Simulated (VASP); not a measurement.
Here is a VASP 6.6.1 calculation.

Contents of INCAR:

```
SYSTEM = Cr2Ge6Mo
PREC     = Accurate       ! precision mode
ENCUT    = 520            ! plane-wave cutoff, eV
EDIFF    = 1E-6           ! SCF threshold, eV
ISMEAR   = 0              ! smearing method
SIGMA    = 0.1            ! smearing width, eV
LREAL    = .False.        ! projectors in reciprocal space
LASPH    = .True.         ! aspherical terms in the spheres
NELM     = 80             ! most SCF steps
ALGO     = Fast           ! electronic algorithm
ISIF     = 2              ! what is computed and relaxed
LWAVE    = .False.        ! write WAVECAR
LCHARG   = .False.        ! write CHGCAR
GGA      = PE             ! functional
NBANDS   = 71             ! bands
```

KPOINTS

```
regular mesh
0
Gamma
  6 6 6
  0 0 0
```

The input POSCAR:

```
Cr2Ge6Mo
1.0
   -1.6372949000      4.0718956000      4.9012796000
    1.6372949000     -4.0718956000      4.9012796000
    1.6372949000      4.0718956000     -4.9012796000
Cr Ge Mo
2 6 1
Direct
    0.3334230000      0.3334230000      0.0000000000
    0.6665770000      0.6665770000      0.0000000000
    0.3420530000      0.0000000000      0.3420530000
    0.6680650000      0.3294410000      0.3386240000
    0.0091830000      0.6705590000      0.3386240000
    0.6579470000      0.0000000000      0.6579470000
    0.9908170000      0.3294410000      0.6613760000
    0.3319350000      0.6705590000      0.6613760000
    0.0000000000      0.0000000000      0.0000000000
```

Potentials or basis: VASP PAW PBE potentials, release 64 (Cr_pv, Ge_d, Mo_sv).

The run is started by

```console
$ cat potpaw_PBE.64/Cr_pv/POTCAR potpaw_PBE.64/Ge_d/POTCAR potpaw_PBE.64/Mo_sv/POTCAR > POTCAR
$ mpirun -np 1 vasp_std > vasp.out
```

Q: What does it give for the band gap on the k mesh?

A: Zero (bands 61 and 62 overlap by 0.40 eV).

Q: Estimate the largest force.

A: 0.024 eV/Å.

Q: Estimate the pressure.

A: 0.1 GPa.

Stress tensor (GPa, compression positive):
```
 0.16  0.00  0.00
 0.00  0.31  0.00
 0.00  0.00 -0.03
```

Caveat: the run has no spin polarisation. Spin polarisation is off, so any magnetic state and its effect on volume and gap are missing.

Timing: the PBE single point behind this (9 atoms in its input) took 38 min of wall time on one MPI rank of virtual AMD Turin. The host was shared with other jobs.
